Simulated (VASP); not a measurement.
# ScSi3 in VASP: further runs

The runs below take ScSi3 through single point, with PBE.

All numbers are computed with VASP 6.6.1; they aren't measurements. Logs are shortened: lines on timing, memory, paths and dates and some standing lists are left out, and cuts for length are marked.

## (1) The cell of the first run

The structure is orthorhombic, space group Pmm2 (No. 25). Conventional cell: a = 3.799 Å, b = 4.004 Å, c = 4.238 Å, α = 90.00°, β = 90.00°, γ = 90.00°. Sc (site symmetry mm2) has 12 Si at 2.79 to 3.01 Å and 2 Sc at 3.80 Å within 3.8 Å. Si (site symmetry mm2) has 8 Si at 2.57 to 3.30 Å and 4 Sc at 2.79 to 2.90 Å within 3.4 Å. Si (site symmetry mm2) has 8 Si at 2.53 to 3.30 Å and 4 Sc at 2.82 Å within 3.4 Å. Within 3.3 Å of Si (site symmetry mm2) lie 8 Si at 2.53 to 3.20 Å and 4 Sc at 2.82 to 3.01 Å.

## (2) Single point, PBE

Input file INCAR:

```
PREC = Accurate
ENCUT = 500
EDIFF = 1E-6
ISMEAR = 0
SIGMA = 0.1
LREAL = False
LASPH = True
NELM = 120
ALGO = Normal
ISIF = 2
LWAVE = False
LCHARG = True
GGA = PE
LELF = True
LVHAR = True
NBANDS = 20
GGA_COMPAT = False
```

Input file KPOINTS:

```
Automatic mesh
0
Gamma
  6 4 4
```

Input file POSCAR:

```
ScSi3
1.0
    3.7991071209      0.0000000000      0.0000000000
    0.0000000000      4.0043743513      0.0000000000
    0.0000000000      0.0000000000      4.2377609978
Sc Si
1 3
Direct
    0.5000000000      0.0000000000      0.0465354785
    0.0000000000      0.0000000000      0.5285135907
    0.0000000000      0.5000000000      0.9087924891
    0.5000000000      0.5000000000      0.5161584417
```

Potentials or basis: VASP PAW PBE potentials, release 64 (Sc_sv, Si).

Run with:

```console
$ cat potpaw_PBE.64/Sc_sv/POTCAR potpaw_PBE.64/Si/POTCAR > POTCAR
$ mpirun -np 1 vasp_std > vasp.out
```

OUTCAR:

```text
PREC = Accurate
   ENCUT = 500
   EDIFF = 1E-6
   ISMEAR = 0
   LREAL = False
   LASPH = True
   NELM = 120
   ISIF = 2
   GGA = PE

 ion  position               nearest neighbor table
   1  0.500  0.000  0.047-   2 2.79   2 2.79   3 2.82   3 2.82   3 2.82   3 2.82   4 2.82   4 2.82
                             2 2.90   2 2.90   4 3.01   4 3.01
   2  0.000  0.000  0.529-   3 2.57   3 2.57   4 2.76   4 2.76   4 2.76   4 2.76   1 2.79   1 2.79
                             1 2.90   1 2.90
   3  0.000  0.500  0.909-   4 2.53   4 2.53   2 2.57   2 2.57   1 2.82   1 2.82   1 2.82   1 2.82

   4  0.500  0.500  0.516-   3 2.53   3 2.53   2 2.76   2 2.76   2 2.76   2 2.76   1 2.82   1 2.82
                             1 3.01   1 3.01

  LATTYP: Found a simple orthorhombic cell.
 ALAT       =     3.7991071209
 B/A-ratio  =     1.0540303876
 C/A-ratio  =     1.1154623607

  Lattice vectors:

 A1 = (   3.7991071209,   0.0000000000,   0.0000000000)
 A2 = (   0.0000000000,   4.0043743513,   0.0000000000)
 A3 = (   0.0000000000,   0.0000000000,   4.2377609978)

Analysis of symmetry for initial positions (statically):
=====================================================================
 Subroutine PRICEL returns:
 Original cell was already a primitive cell.

 Routine SETGRP: Setting up the symmetry group for a
 simple orthorhombic supercell.

 Subroutine GETGRP returns: Found  4 space group operations
 (whereof  4 operations were pure point group operations)
 out of a pool of  8 trial point group operations.

The static configuration has the point symmetry C_2v.

Analysis of symmetry for dynamics (positions and initial velocities):
=====================================================================
 Subroutine PRICEL returns:
 Original cell was already a primitive cell.

 Routine SETGRP: Setting up the symmetry group for a
 simple orthorhombic supercell.

 Subroutine GETGRP returns: Found  4 space group operations
 (whereof  4 operations were pure point group operations)
 out of a pool of  8 trial point group operations.

The dynamic configuration has the point symmetry C_2v.

 Subroutine INISYM returns: Found  4 space group operations
 (whereof  4 operations are pure point group operations),
 and found     1 'primitive' translations

----------------------------------------------------------------------------------------

                                     Primitive cell
[... 89 lines left out ...]
   ISPIN  =      1    spin polarized calculation?
   LNONCOLLINEAR =      F non collinear calculations
   LSORBIT =      F    spin-orbit coupling
   LASPH  =      T    aspherical Exc in radial PAW
   ENCUT  =  500.0 eV  36.75 Ry    6.06 a.u.   6.93  7.30  7.73*2*pi/ulx,y,z
   NELM   =    120;   NELMIN=  2; NELMDL= -5     # of ELM steps
   EDIFF  = 0.1E-05   stopping-criterion for ELM
   LREAL  =      F    real-space projection
   EDIFFG = 0.1E-04   stopping-criterion for IOM
   NSW    =      0    number of steps for IOM
   IBRION =     -1    ionic relax: 0-MD 1-quasi-New 2-CG
   NFREE  =      0    steps in history (QN), initial steepest desc. (CG)
   ISIF   =      2    stress and relaxation
   ISYM   =      2    0-nonsym 1-usesym 2-fastsym
   POTIM  = 0.5000    time-step for ionic-motion
   TEBEG  =    0.0;   TEEND  =   0.0 temperature during run
   PSTRESS=    0.0 pullay stress
   NELECT =      23.0000    total number of electrons
   NUPDOWN=      -1.0000    fix difference up-down
   EMIN   =  10.00;   EMAX   =-10.00  energy-range for DOS
   EFERMI =   0.00;   METHOD = LEGACY
   ISMEAR =     0;   SIGMA  =   0.10  broadening in eV -4-tet -1-fermi 0-gaus
   EFERMI_NEDOS =   21; number of points for ismear=-14 and -15
   IALGO  =     38    algorithm
   IMIX   =      4    mixing-type and parameters
     AMIX     =   0.40;   BMIX     =  1.00
     AMIX_MAG =   1.60;   BMIX_MAG =  1.00
  volume/ion in A,a.u.               =      16.12       108.77
  Fermi-wavevector in a.u.,A,eV,Ry     =   1.161092  2.194145 18.342478  1.348134
  Thomas-Fermi vector in A             =   2.297667
   LORBIT       =      0    0 simple, 1 ext, 2 COOP (PROOUT), +10 PAW based schemes
   GGA     = PE    functional components
   LHFCALC =     F    Hartree Fock is set to
   AEXX    =    0.0000 exact exchange contribution
   IVDW    =     0    specifies the selected vdW correction
   LEPSILON=     F    determine dielectric tensor
   LRPA    =     F    only Hartree local field effects (RPA)
 non-spin polarized calculation
 Gauss-broadening in eV      SIGMA  =   0.10
  energy-cutoff  :      500.00
  volume of cell :       64.47
 maximum number of plane-waves:      1666
 NGX is ok and might be reduce to    28
   NGX = 13   NGY = 15   NGZ = 15

 number of electron      23.0000004 magnetization

 Free energy of the ion-electron system (eV)
  ---------------------------------------------------
  ext. energy  EPLUGINS =         0.00000000
  ---------------------------------------------------
  free energy    TOTEN  =       -23.37153477 eV

  energy without entropy =      -23.36130764  energy(sigma->0) =      -23.36642120

 E-fermi :   8.5222     XC(G=0): -10.9544

 val. band max:        8.4869811165   @ k =   0.5000   0.5000   0.0000
 cond. band min:       8.5407374055   @ k =   0.3333   0.0000   0.5000
 fundamental gap:      0.0537562890
 Fermi energy:         8.5221577959

 k-point     1 :       0.0000    0.0000    0.0000
  band No.  band energies     occupation
      1     -41.0331      2.00000
      2     -19.7427      2.00000
      3     -19.7191      2.00000
      4     -19.6817      2.00000
      5      -4.4843      2.00000
      6       2.8160      2.00000
[... 541 lines left out ...]
     19      13.8608      0.00000
     20      14.1332      0.00000

 [... further k-points ...]
[... 5 lines left out ...]
  --------------------------------------------------------------------------------------
  -------------------------------------------------------------------------------------
  Total        0.1834262     -1.2574953      0.5040965      0.0000000      0.0000000      0.0000000
  in kB        4.5584708    -31.2510261     12.5277071      0.0000000      0.0000000      0.0000000
  external PRESSURE =      -4.7216160 kB  Pullay stress =       0.0000000 kB

 VOLUME and BASIS-vectors are now :
 -----------------------------------------------------------------------------
  energy-cutoff  :      500.00
  volume of cell :       64.47
      direct lattice vectors                 reciprocal lattice vectors
     3.799107121  0.000000000  0.000000000     0.263219743  0.000000000  0.000000000
     0.000000000  4.004374351  0.000000000     0.000000000  0.249726902  0.000000000
     0.000000000  0.000000000  4.237760998     0.000000000  0.000000000  0.235973666

 POSITION                                       TOTAL-FORCE (eV/Angst)
 -----------------------------------------------------------------------------------
      1.89955      0.00000      0.19721         0.000000      0.000000      0.132113
      0.00000      0.00000      2.23971         0.000000      0.000000      0.014543
      0.00000      2.00219      3.85125         0.000000      0.000000     -0.005893
      1.89955      2.00219      2.18736         0.000000      0.000000     -0.140763
 -----------------------------------------------------------------------------------
    total drift:                                0.000000     -0.000000      0.000294

  FREE ENERGIE OF THE ION-ELECTRON SYSTEM (eV)
  ---------------------------------------------------
  free  energy   TOTEN  =       -23.3715347683 eV

  energy  without entropy=      -23.3613076393  energy(sigma->0) =      -23.36642120
```

OSZICAR:

```text
N       E                     dE             d eps       ncg     rms          rms(c)
DAV:   1     0.170529527467E+03    0.17053E+03   -0.10135E+04  1464   0.102E+03
DAV:   2    -0.151085345488E+02   -0.18564E+03   -0.18127E+03  1448   0.325E+02
DAV:   3    -0.244876968021E+02   -0.93792E+01   -0.89756E+01  2204   0.684E+01
DAV:   4    -0.247564103923E+02   -0.26871E+00   -0.26790E+00  2216   0.114E+01
DAV:   5    -0.247601527126E+02   -0.37423E-02   -0.37416E-02  1932   0.137E+00    0.996E+00
DAV:   6    -0.234285946329E+02    0.13316E+01   -0.37963E+00  2164   0.214E+01    0.381E+00
DAV:   7    -0.233941709995E+02    0.34424E-01   -0.19653E-01  2224   0.327E+00    0.241E+00
DAV:   8    -0.233730063869E+02    0.21165E-01   -0.55356E-02  2344   0.192E+00    0.481E-01
DAV:   9    -0.233719712432E+02    0.10351E-02   -0.13805E-02  2240   0.133E+00    0.242E-01
DAV:  10    -0.233715705245E+02    0.40072E-03   -0.25061E-03  2212   0.552E-01    0.824E-02
DAV:  11    -0.233715477804E+02    0.22744E-04   -0.42905E-04  2176   0.235E-01    0.292E-02
DAV:  12    -0.233715355745E+02    0.12206E-04   -0.80950E-05  2108   0.105E-01    0.891E-03
DAV:  13    -0.233715347683E+02    0.80615E-06   -0.35162E-06  1824   0.200E-02
   1 F= -.23371535E+02 E0= -.23366421E+02  d E =-.102271E-01
```

stdout:

```text
POSCAR found type information on POSCAR ScSi
 POSCAR found :  2 types and       4 ions
 scaLAPACK will be used
 LDA part: xc-table for (Slater+PW92), standard interpolation
 POSCAR, INCAR and KPOINTS ok, starting setup
 FFT: planning ... GRIDC
 FFT: planning ... GRID_SOFT
 FFT: planning ... GRID
 WAVECAR not read
 entering main loop
```

Wall time 57 s (1 thread of Intel Xeon 8259CL, shared host); peak memory 0.19 GiB.

What came out:

```
Free energy            : -23.3715 eV
Pressure               : -0.5 GPa
Largest force          : 0.141 eV/Å
Band gap on the k mesh : zero (an odd number of electrons rules out a gap without spin polarisation)
```

Forces in eV/Å, atoms in the order of the input:
```
Sc   0.000  0.000  0.132
Si   0.000  0.000  0.015
Si   0.000  0.000 -0.006
Si   0.000  0.000 -0.141
```

Stress tensor (GPa, compression positive):
```
 0.46  0.00  0.00
 0.00 -3.13  0.00
 0.00  0.00  1.25
```

Caveat: the k points lie up to 0.39 Å⁻¹ apart, too coarse for converged energies and pressures of a metal.

## (3) Single point, PBE

Input file INCAR:

```
ALGO     = Normal         # electronic algorithm
EDIFF    = 1E-6           # SCF threshold, eV
ENCUT    = 500            # plane-wave cutoff, eV
GGA      = PE             # functional
GGA_COMPAT= False        
ISIF     = 2              # what is computed and relaxed
ISMEAR   = 0              # smearing method
LASPH    = True           # aspherical terms in the spheres
LCHARG   = False          # write CHGCAR
LREAL    = False          # projectors in reciprocal space
LWAVE    = False          # write WAVECAR
NBANDS   = 33             # bands
NELM     = 120            # most SCF steps
PREC     = Accurate       # precision mode
SIGMA    = 0.1            # smearing width, eV
```

Input file KPOINTS:

```
k-points
0
Gamma
  6 6 4
```

Input file POSCAR:

```
ScSi3
1.0
    0.0059004764      4.2377536651      0.0052280632
   -0.0023786032     -0.0056063912      3.7991022395
    8.0087454425      0.0065433797      0.0030666408
Sc Si
2 6
Direct
    0.0467529490     -0.0000407158      0.0009602375
    0.0463180081     -0.0000590753      0.5007724372
    0.5287427791      0.5000445054     -0.0014092866
    0.5282844023      0.4998393065      0.4987504582
   -0.0909999357      0.4999898151      0.2501651999
   -0.0914150861      0.5000552063      0.7503210513
    0.5162294253     -0.0000732470      0.2502659333
    0.5160874581      0.0002442050      0.7501739691
```

Potentials or basis: VASP PAW PBE potentials, release 64 (Sc_sv, Si).

Run with:

```console
$ cat potpaw_PBE.64/Sc_sv/POTCAR potpaw_PBE.64/Si/POTCAR > POTCAR
$ mpirun -np 1 vasp_std > vasp.out
```

It took 7.3 min on 1 thread of Intel Xeon 8259CL, shared host; peak memory 0.38 GiB.

Results (log left out):

```yaml
Free_energy: -46.7570 eV
Pressure: 0.0 GPa
Largest_force: 0.029 eV/Å
Band_gap_on_the_k_mesh: zero (bands 23 and 24 overlap by 2.11 eV)
```

Forces on the atoms (eV/Å):
```
Sc  -0.004  0.004  0.001
Sc   0.000  0.007 -0.001
Si   0.004  0.004 -0.001
Si  -0.003  0.013  0.003
Si   0.007 -0.028 -0.001
Si  -0.006 -0.020  0.001
Si  -0.001  0.012  0.001
Si   0.001  0.008 -0.002
```

Stress tensor (GPa, compression positive):
```
-0.05 -0.03  0.02
-0.03  0.16  0.02
 0.02  0.02 -0.01
```

Levels at points of the mesh, in eV from the Fermi level:
```csv
k point,band 20,band 21,band 22,band 23,band 24,band 25,band 26,band 27
"(0.00, 0.00, 0.00)",-2.70,-1.39,-0.43,-0.30,-0.13,0.28,0.63,1.10
"(0.50, 0.00, 0.00)",-1.68,-0.34,-0.25,-0.24,-0.24,0.26,0.40,1.09
"(0.00, 0.50, 0.00)",-2.51,-2.18,-1.45,-0.96,-0.89,0.01,1.01,1.03
"(0.50, 0.50, 0.00)",-2.61,-2.02,-1.15,-0.65,0.43,0.69,1.17,1.27
"(0.00, 0.00, 0.50)",-2.09,-1.16,-1.15,0.12,0.12,0.13,0.14,0.91
"(0.50, 0.00, 0.50)",-1.01,-0.79,-0.78,-0.07,-0.06,0.78,0.79,1.14
"(0.00, 0.50, 0.50)",-2.29,-2.14,-2.14,-0.52,-0.51,0.71,0.72,1.55
"(0.50, 0.50, 0.50)",-3.83,-2.91,-2.91,1.19,1.19,2.34,2.35,2.45
```

## (4) Single point, PBE

This run uses another cell than the first one, of 16.07 Å³/atom.

Input file INCAR:

```
SYSTEM = ScSi3
ALGO = Normal ; EDIFF = 1E-6
ENCUT = 500 ; GGA = PE
GGA_COMPAT = .FALSE. ; ISIF = 2
ISMEAR = 0 ; LASPH = .TRUE.
LCHARG = .FALSE. ; LREAL = .FALSE.
LWAVE = .FALSE. ; NBANDS = 20
NELM = 120 ; PREC = Accurate
SIGMA = 0.1
```

Input file KPOINTS:

```
k-points
0
G
  12 12 12
  0 0 0
```

Input file POSCAR:

```
ScSi3
1.0
    3.9160217553      0.0000000000      0.0000000000
    0.0000000000      3.9174248039      0.0000000000
    0.0000000000      0.0000000000      4.1891498321
Sc Si
1 3
Direct
    0.5000000000      0.0000000000      0.0451508120
    0.0000000000      0.0000000000      0.5217422158
    0.0000000000      0.5000000000      0.9115692691
    0.5000000000      0.5000000000      0.5215377031
```

Run with:

```console
$ cat potpaw_PBE.64/Sc_sv/POTCAR potpaw_PBE.64/Si/POTCAR > POTCAR
$ mpirun -np 1 vasp_std > vasp.out
```

Wall time 9.1 min (1 thread of Intel Xeon 8259CL, shared host); peak memory 0.47 GiB.

Results (log left out):

```yaml
Free_energy: -23.3683 eV
Pressure: 0.1 GPa
Largest_force: 0.017 eV/Å
Band_gap_on_the_k_mesh: zero (an odd number of electrons rules out a gap without spin polarisation)
```

Forces on the atoms (eV/Å):
```
Sc   0.000  0.000 -0.001
Si   0.000  0.000  0.007
Si   0.000  0.000 -0.017
Si   0.000  0.000  0.011
```

Levels at points of the mesh, in eV from the Fermi level:
```csv
k point,band 7,band 8,band 9,band 10,band 11,band 12,band 13,band 14,band 15,band 16
"(0.00, 0.00, 0.00)",-4.79,-4.12,-3.99,-3.98,-0.08,0.49,0.49,1.05,2.05,2.64
"(0.50, 0.00, 0.00)",-4.01,-3.42,-3.00,-2.72,-1.34,-0.74,-0.63,1.07,1.50,2.28
"(0.00, 0.50, 0.00)",-4.01,-3.41,-3.00,-2.72,-1.34,-0.74,-0.62,1.07,1.50,2.28
"(0.50, 0.50, 0.00)",-8.46,-6.08,-2.49,-2.49,-2.04,0.08,1.23,1.23,2.07,2.25
"(0.00, 0.00, 0.50)",-3.92,-3.92,-3.32,-2.33,-0.29,-0.12,-0.11,0.49,1.38,2.77
"(0.50, 0.00, 0.50)",-7.45,-5.65,-2.38,-1.91,-0.74,-0.48,1.00,1.37,1.42,2.16
"(0.00, 0.50, 0.50)",-7.45,-5.65,-2.38,-1.91,-0.73,-0.48,1.00,1.37,1.43,2.15
"(0.50, 0.50, 0.50)",-8.14,-5.82,-5.07,-4.29,-4.29,0.52,2.28,2.42,2.95,2.95
```

## (5) The runs side by side

```csv
cell,k mesh,gap on the mesh (eV),pressure (GPa),largest force (eV/Å)
"a = 3.799, b = 4.004, c = 4.238 Å, 4 atoms, atomic positions A",6 × 4 × 4,none,-0.5,0.14
"a = 4.238, b = 3.799, c = 8.009 Å, angles 90.0, 89.9, 90.0°, 8 atoms, atomic positions B",6 × 6 × 4,none,0.0,0.03
"a = 3.916, b = 3.917, c = 4.189 Å, 4 atoms, atomic positions C",12 × 12 × 12,none,0.1,0.02
```

Alike in all rows: task single point; level PBE; potentials or basis VASP PAW PBE potentials, release 64 (Sc_sv, Si); no spin polarisation; cutoff (eV) 500; smearing gaussian 0.1 eV.

Caveats: some runs use coarse meshes.

Total energies depend on the potentials used, so only differences within one code and one set of settings carry meaning.
